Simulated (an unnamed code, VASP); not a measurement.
# One calculation of NaHf, two programs

```xyz
2
Lattice="0.0000 2.7347 2.7347 2.7347 0.0000 2.7347 2.7347 2.7347 0.0000" Properties=species:S:1:pos:R:3 pbc="T T T"
Na    0.0000    0.0000    0.0000
Hf    2.7347    2.7347    2.7347
```

Alike in both runs: task relaxation of cell and atoms; functional PBE; k mesh 6 × 6 × 6; occupations gaussian, width 0.1 eV; no spin polarisation.

|  | VASP | unnamed code |
| --- | --- | --- |
| version | VASP 6.6.1 | unnamed code |
| potentials or method | VASP PAW PBE potentials, release 64 (Na_pv, Hf_pv), cutoff 600 eV | scalar-relativistic, plane waves, PAW |
| valence electrons in the cell | 17 | 35 |

The unnamed code gave:

| Quantity | Value |
| --- | --- |
| gap on the k mesh at the Fermi level, each at its own relaxed structure (eV) | none |
| relaxed volume (Å³/atom) | 25.09 |
| relaxed length of the cell vector where the two differ most in proportion (Å) | 4.140 |

What did VASP give for the same quantities?

gap on the k mesh at the Fermi level, each at its own relaxed structure (eV): none; relaxed volume (Å³/atom): 25.10; relaxed length of the cell vector where the two differ most in proportion (Å): 4.140.

A gap of «none» marks a metal or a gap that the smearing closes. VASP's potentials hold 17 valence electrons a cell and the unnamed code's 35, so a difference there can come from the potentials and not from the codes.

Spin-orbit coupling is off throughout. Noted on VASP's run: the volume moved by over 15 %.

Run times:

|  | VASP | unnamed code |
| --- | --- | --- |
| wall time | not given | 3.4 s |
| run on | 1 core | 1 thread |
| processor | Intel Xeon 6975P-C (Granite Rapids) | Intel Xeon 6975P-C (Granite Rapids) |
| launch command | `mpirun -np 1 vasp_std > vasp.out` | `dft run input.yaml --threads 1 --pin off --max-ram 2560MiB --backend cpu --events-out ev --progress --plain --runs-dir out` |

Each time is that of a single run on a host shared with other jobs, which can slow it. The unnamed code's time covers its whole relaxation, of 5 steps. The unnamed code was a development build. These times show the scale of the cost.
